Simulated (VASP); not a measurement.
# Sn2IO3 (a cell with a defect) in VASP: notebook, part 2 of 2

VASP 6.6.1. The steps go on from the part before.

## (3) Single point, PBEsol

The input, INCAR:

```
PREC = Accurate
ENCUT = 520
EDIFF = 1E-6
ISMEAR = -5
SIGMA = 0.05
LREAL = False
LASPH = True
NELM = 120
ALGO = Normal
ISIF = 2
LWAVE = False
LCHARG = False
GGA = PS
NBANDS = 65
GGA_COMPAT = False
```

The input, KPOINTS:

```
Automatic mesh
0
Gamma
  2 2 2
  0.5 0.5 0.5
```

The input, POSCAR:

```
Sn2IO3
1.0
    4.7690460000      0.0000000000      0.0000000000
    0.0000000000      4.7690460000      0.0000000000
    0.0000000000      0.0000000000      6.4242020000
Sn O I
4 6 2
Direct
    0.9851050000      0.0055690000      0.0024930000
    0.9921940000      0.0014620000      0.4955260000
    0.4944040000      0.4994900000      0.2461690000
    0.5042400000      0.5049190000      0.7563700000
    0.3126320000      0.2962710000      0.0009120000
    0.6872240000      0.7003330000      0.9978950000
    0.2128160000      0.8152620000      0.2506150000
    0.1959430000      0.8156800000      0.7516780000
    0.8042250000      0.1922060000      0.2498040000
    0.7953610000      0.2071560000      0.7497050000
    0.2997170000      0.3125780000      0.5021770000
    0.6906040000      0.6831600000      0.4991600000
```

Potentials or basis: VASP PAW PBE potentials, release 64 (Sn_d, O, I).

Started as:

```sh
cat potpaw_PBE.64/Sn_d/POTCAR potpaw_PBE.64/O/POTCAR potpaw_PBE.64/I/POTCAR > POTCAR
mpirun -np 1 vasp_std > vasp.out
```

OUTCAR:

```text
PREC = Accurate
   ENCUT = 520
   EDIFF = 1E-6
   ISMEAR = -5
   LREAL = False
   LASPH = True
   NELM = 120
   ISIF = 2
   GGA = PS

 ion  position               nearest neighbor table
   1  0.985  0.006  0.002-   9 2.02   6 2.03   5 2.09  10 2.09   8 2.10   7 2.13   2 3.17   2 3.26
                             4 3.66   4 3.67   3 3.67   3 3.71   3 3.73
   2  0.992  0.001  0.496-   9 2.03  11 2.09   7 2.09  12 2.09   8 2.11  10 2.12   1 3.17   1 3.26
                            12 3.56  11 3.60  11 3.62  12 3.66   4 3.72   3 3.72   3 3.73   3 3.73
   3  0.494  0.499  0.246-   7 2.02   5 2.04  12 2.07   6 2.08   9 2.08  11 2.09   4 3.15   4 3.28
                             1 3.67   1 3.71   2 3.72   1 3.73   2 3.73   2 3.73   2 3.75
   4  0.504  0.505  0.756-  10 1.99   6 2.01  12 2.06   5 2.07   8 2.09  11 2.11   3 3.15   3 3.28
                             1 3.66   1 3.67   2 3.72   2 3.74
   5  0.313  0.296  0.001-   3 2.04   4 2.07   1 2.09
   6  0.687  0.700  0.998-   4 2.01   1 2.03   3 2.08
   7  0.213  0.815  0.251-   3 2.02   2 2.09   1 2.13
   8  0.196  0.816  0.752-   4 2.09   1 2.10   2 2.11
   9  0.804  0.192  0.250-   1 2.02   2 2.03   3 2.08
  10  0.795  0.207  0.750-   4 1.99   1 2.09   2 2.12
  11  0.300  0.313  0.502-   2 2.09   3 2.09   4 2.11  12 2.57  12 3.40  12 3.53   2 3.60   2 3.62

  12  0.691  0.683  0.499-   4 2.06   3 2.07   2 2.09  11 2.57  11 3.40  11 3.53   2 3.56   2 3.66

  LATTYP: Found a simple tetragonal cell.
 ALAT       =     4.7690460000
 C/A-ratio  =     1.3470622846

  Lattice vectors:

 A1 = (   4.7690460000,   0.0000000000,   0.0000000000)
 A2 = (   0.0000000000,   4.7690460000,   0.0000000000)
 A3 = (   0.0000000000,   0.0000000000,   6.4242020000)

Analysis of symmetry for initial positions (statically):
=====================================================================
 Subroutine PRICEL returns:
 Original cell was already a primitive cell.

 Routine SETGRP: Setting up the symmetry group for a
 simple tetragonal supercell.

 Subroutine GETGRP returns: Found  1 space group operations
 (whereof  1 operations were pure point group operations)
 out of a pool of 16 trial point group operations.

The static configuration has the point symmetry C_1 .

Analysis of symmetry for dynamics (positions and initial velocities):
=====================================================================
 Subroutine PRICEL returns:
 Original cell was already a primitive cell.

 Routine SETGRP: Setting up the symmetry group for a
 simple tetragonal supercell.

 Subroutine GETGRP returns: Found  1 space group operations
 (whereof  1 operations were pure point group operations)
 out of a pool of 16 trial point group operations.

The dynamic configuration has the point symmetry C_1 .

 Subroutine INISYM returns: Found  1 space group operations
 (whereof  1 operations are pure point group operations),
 and found     1 'primitive' translations

----------------------------------------------------------------------------------------

                                     Primitive cell

  volume of cell :     146.1108

  direct lattice vectors                    reciprocal lattice vectors
     4.769046000  0.000000000  0.000000000     0.209685543  0.000000000  0.000000000
     0.000000000  4.769046000  0.000000000     0.000000000  0.209685543  0.000000000
     0.000000000  0.000000000  6.424202000     0.000000000  0.000000000  0.155661357

  length of vectors
     4.769046000  4.769046000  6.424202000     0.209685543  0.209685543  0.155661357
[... 71 lines left out ...]
   NGXF,Y,Z  is equivalent  to a cutoff of  25.10, 25.10, 24.84 a.u.
 SYSTEM =  unknown system
   PREC   = accura    normal or accurate (medium, high low for compatibility)
   ISTART =      0    job   : 0-new  1-cont  2-samecut
   ICHARG =      2    charge: 1-file 2-atom 10-const
   ISPIN  =      1    spin polarized calculation?
   LNONCOLLINEAR =      F non collinear calculations
   LSORBIT =      F    spin-orbit coupling
   LASPH  =      T    aspherical Exc in radial PAW
   ENCUT  =  520.0 eV  38.22 Ry    6.18 a.u.   8.87  8.87 11.94*2*pi/ulx,y,z
   NELM   =    120;   NELMIN=  2; NELMDL= -5     # of ELM steps
   EDIFF  = 0.1E-05   stopping-criterion for ELM
   LREAL  =      F    real-space projection
   EDIFFG = 0.1E-04   stopping-criterion for IOM
   NSW    =      0    number of steps for IOM
   IBRION =     -1    ionic relax: 0-MD 1-quasi-New 2-CG
   NFREE  =      0    steps in history (QN), initial steepest desc. (CG)
   ISIF   =      2    stress and relaxation
   ISYM   =      2    0-nonsym 1-usesym 2-fastsym
   POTIM  = 0.5000    time-step for ionic-motion
   TEBEG  =    0.0;   TEEND  =   0.0 temperature during run
   PSTRESS=    0.0 pullay stress
   NELECT =     106.0000    total number of electrons
   NUPDOWN=      -1.0000    fix difference up-down
   EMIN   =  10.00;   EMAX   =-10.00  energy-range for DOS
   EFERMI =   0.00;   METHOD = LEGACY
   ISMEAR =    -5;   SIGMA  =   0.05  broadening in eV -4-tet -1-fermi 0-gaus
   EFERMI_NEDOS =   21; number of points for ismear=-14 and -15
   IALGO  =     38    algorithm
   IMIX   =      4    mixing-type and parameters
     AMIX     =   0.40;   BMIX     =  1.00
     AMIX_MAG =   1.60;   BMIX_MAG =  1.00
  volume/ion in A,a.u.               =      12.18        82.17
  Fermi-wavevector in a.u.,A,eV,Ry     =   1.471011  2.779809 29.441302  2.163875
  Thomas-Fermi vector in A             =   2.586199
   LORBIT       =      0    0 simple, 1 ext, 2 COOP (PROOUT), +10 PAW based schemes
   GGA     = PS    functional components
   LHFCALC =     F    Hartree Fock is set to
   AEXX    =    0.0000 exact exchange contribution
   IVDW    =     0    specifies the selected vdW correction
   LEPSILON=     F    determine dielectric tensor
   LRPA    =     F    only Hartree local field effects (RPA)
 non-spin polarized calculation
 Fermi weights with tetrahedron method with Bloechl corrections
  energy-cutoff  :      520.00
  volume of cell :      146.11
 maximum number of plane-waves:      3933
   NGX = 17   NGY = 17   NGZ = 23

 number of electron     105.9999976 magnetization

 Free energy of the ion-electron system (eV)
  ---------------------------------------------------
  ext. energy  EPLUGINS =         0.00000000
  ---------------------------------------------------
  free energy    TOTEN  =       -27.83196838 eV

  energy without entropy =      -27.83196838  energy(sigma->0) =      -27.83196838

 E-fermi :  13.8056     XC(G=0): -12.2809

 val. band max:       13.8759997447   @ k =   0.2500   0.2500   0.2500
 cond. band min:      13.6551609524   @ k =   0.2500  -0.2500   0.2500
 fundamental gap:     -0.2208387923
 Fermi energy:        13.8056413958

 k-point     1 :       0.2500    0.2500    0.2500
  band No.  band energies     occupation
      1     -12.9690      2.00000
      2     -12.5098      2.00000
      3     -12.2460      2.00000
      4     -11.9672      2.00000
      5     -11.5812      2.00000
      6     -11.3803      2.00000
[... 261 lines left out ...]
     64      19.7221      0.00000
     65      19.8372      0.00000

------------------------ aborting loop because EDIFF is reached ----------------------------------------

  FORCE on cell =-STRESS in cart. coord.  units (eV):
  Direction    XX          YY          ZZ          XY          YZ          ZX
  --------------------------------------------------------------------------------------
  -------------------------------------------------------------------------------------
  Total      104.1563657    103.5166972    135.4502523     76.6160095     -0.8209383     -0.0460537
  in kB     1142.1264496   1135.1121657   1485.2795085    840.1327202     -9.0019972     -0.5050012
  external PRESSURE =    1254.1727079 kB  Pullay stress =       0.0000000 kB

 VOLUME and BASIS-vectors are now :
 -----------------------------------------------------------------------------
  energy-cutoff  :      520.00
  volume of cell :      146.11
      direct lattice vectors                 reciprocal lattice vectors
     4.769046000  0.000000000  0.000000000     0.209685543  0.000000000  0.000000000
     0.000000000  4.769046000  0.000000000     0.000000000  0.209685543  0.000000000
     0.000000000  0.000000000  6.424202000     0.000000000  0.000000000  0.155661357

 POSITION                                       TOTAL-FORCE (eV/Angst)
 -----------------------------------------------------------------------------------
      4.69801      0.02656      0.01602         1.133147     -0.153811     -0.894738
      4.73182      0.00697      3.18336        -0.120561     -0.330754      0.369669
      2.35784      2.38209      1.58144        -0.668190     -0.717276    -32.102296
      2.40474      2.40798      4.85907        -2.193825     -0.706664     31.350290
      1.49096      1.41293      0.00586        -0.732237     -0.278862     -0.163562
      3.27740      3.33992      6.41068         0.761572      0.439453      0.563091
      1.01493      3.88802      1.61000        -1.087676      0.606831     -1.294755
      0.93446      3.89002      4.82893        -0.417155      0.101127      1.038103
      3.83539      0.91664      1.60479        -0.290223      0.375045     -1.298316
      3.79311      0.98794      4.81626         1.077385     -1.175908      1.293483
      1.42936      1.49070      3.22609        -7.409935     -6.613300      1.908661
      3.29352      3.25802      3.20670         9.947696      8.454120     -0.769630
 -----------------------------------------------------------------------------------
    total drift:                                0.000126     -0.000780      0.000345

  FREE ENERGIE OF THE ION-ELECTRON SYSTEM (eV)
  ---------------------------------------------------
  free  energy   TOTEN  =       -27.8319683815 eV

  energy  without entropy=      -27.8319683815  energy(sigma->0) =      -27.83196838
```

It took 58 s on 1 thread of Intel Xeon 8481C, shared host; peak memory 0.26 GiB.

What came out:

| Property | Result |
| --- | --- |
| Free energy | -27.8320 eV |
| Pressure | 125.4 GPa |
| Largest force | 32.117 eV/Å |
| Band gap on the k mesh | zero (bands 53 and 54 overlap by 0.22 eV) |

Forces in eV/Å, atoms in the order of the input:
```
Sn    1.133  -0.154  -0.895
Sn   -0.121  -0.331   0.370
Sn   -0.668  -0.717 -32.102
Sn   -2.194  -0.707  31.350
O    -0.732  -0.279  -0.164
O     0.762   0.439   0.563
O    -1.088   0.607  -1.295
O    -0.417   0.101   1.038
O    -0.290   0.375  -1.298
O     1.077  -1.176   1.293
I    -7.410  -6.613   1.909
I     9.948   8.454  -0.770
```

Stress tensor (GPa, compression positive):
```
114.21  84.01  -0.05
 84.01 113.51  -0.90
 -0.05  -0.90 148.53
```

Levels at points of the mesh, in eV from the Fermi level:
| k point | band 49 | band 50 | band 51 | band 52 | band 53 | band 54 | band 55 | band 56 | band 57 | band 58 |
| --- | --- | --- | --- | --- | --- | --- | --- | --- | --- | --- |
| (0.25, 0.25, 0.25) | -4.67 | -4.38 | -4.17 | -3.84 | 0.07 | 1.03 | 1.67 | 2.00 | 2.43 | 2.71 |

Caveat: the k points lie up to 0.66 Å⁻¹ apart; the PAW data sets were made with another functional, which shifts forces and pressure a little; spin-orbit coupling is left out, which moves the levels of the heavy elements; tetrahedron occupations give inexact forces and stress in metals.

The gap in the log of VASP goes by the Fermi energy; the results here count the filled bands.